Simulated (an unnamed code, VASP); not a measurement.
# ZnS: VASP beside the unnamed code

File POSCAR:

```
ZnS
1.0
    3.8087369230      0.0000000000      0.0000000000
   -1.9043684615      3.2984629317      0.0000000000
    0.0000000000      0.0000000000     12.4664651283
Zn S
4 4
Direct
    0.0000000000      0.0000000000      0.0001143919
    0.0000000000      0.0000000000      0.5001143919
    0.3333333333      0.6666666667      0.2500706172
    0.6666666667      0.3333333333      0.7500706172
    0.0000000000      0.0000000000      0.1872361440
    0.0000000000      0.0000000000      0.6872361440
    0.3333333333      0.6666666667      0.4375788470
    0.6666666667      0.3333333333      0.9375788470
```

File INCAR.step1:

```
  ALGO = Normal
  EDIFF = 1E-5
  ENCUT = 550
  GGA = PE
  GGA_COMPAT = F
  ISMEAR = 0
  LASPH = T
  LCHARG = F
  LREAL = F
  LWAVE = T
  NBANDS = 46
  NELM = 120
  PREC = Accurate
  SIGMA = 0.05
```

Contents of INCAR.step2:

```
  ALGO = Normal
  EDIFF = 1E-6
  ENCUT = 550
  GGA_COMPAT = F
  ISIF = 2
  ISMEAR = 0
  ISTART = 1
  LASPH = T
  LCHARG = T
  LELF = T
  LMIXTAU = T
  LREAL = F
  LVHAR = T
  LWAVE = F
  METAGGA = R2SCAN
  NBANDS = 46
  NELM = 120
  PREC = Accurate
  SIGMA = 0.05
```

The input KPOINTS:

```
k-points
0
Gamma
  6 6 2
```

Input for the unnamed code:

```yaml
crystal:
  lattice:
    - [3.808736923, 0.0, 0.0]
    - [-1.9043684615, 3.2984629317, 0.0]
    - [0.0, 0.0, 12.4664651283]
  atoms:
    - { symbol: Zn, position: [0.0, 0.0, 0.0001143919] }
    - { symbol: Zn, position: [0.0, 0.0, 0.5001143919] }
    - { symbol: Zn, position: [0.3333333333, 0.6666666667, 0.2500706172] }
    - { symbol: Zn, position: [0.6666666667, 0.3333333333, 0.7500706172] }
    - { symbol: S, position: [0.0, 0.0, 0.187236144] }
    - { symbol: S, position: [0.0, 0.0, 0.687236144] }
    - { symbol: S, position: [0.3333333333, 0.6666666667, 0.437578847] }
    - { symbol: S, position: [0.6666666667, 0.3333333333, 0.937578847] }
basis:
  ecutwfc: 500
kpoints:
  mp_grid: { grid: [6, 6, 2] }
hamiltonian:
  xc: r2scan
scf:
  occupations: { method: gaussian, width: 0.05 }
output:
  forces: true
  stress: true
  eigenvalues: true
```

Alike in both runs: task single point; functional r2SCAN; k mesh 6 × 6 × 2; occupations gaussian, width 0.05 eV; no spin polarisation.

```csv
,VASP,unnamed code
version,VASP 6.6.1,unnamed code
potentials or method,"VASP PAW PBE potentials, release 64 (Zn, S)","scalar-relativistic, plane waves, PAW"
plane-wave cutoff (eV),550,500
valence electrons in the cell,72,72
```

The unnamed code gave:

```
gap on the k mesh at the Fermi level (eV) : 2.74
least direct gap on the mesh (eV)         : 2.74
pressure (GPa)                            : 0.0
rms of the force components (eV/Å)        : 0.000
```

Task: What did VASP give for the same quantities?

Result: gap on the k mesh at the Fermi level (eV): 2.75; least direct gap on the mesh (eV): 2.75; pressure (GPa): 0.1; rms of the force components (eV/Å): 0.004.

VASP's potentials were made for PBE, not for r2SCAN. Atom by atom the forces differ by 0.004 eV/Å (rms over components).

How long it took:

|  | VASP | unnamed code |
| --- | --- | --- |
| wall time | not given | 8.8 s |
| run on | 1 core | 2 threads |
| processor | Intel Xeon 8259CL | Intel Xeon Platinum 8375C (Ice Lake) |
| launch command | `mpirun -np 1 vasp_std > vasp.out` | `dft run input.yaml --threads 2 --pin off --max-ram 5120MiB --backend cpu --events-out ev --progress --plain --runs-dir out` |

Each time is that of a single run on a shared host, so it is rough. A run may also have computed things that aren't shown. The unnamed code was a development build.
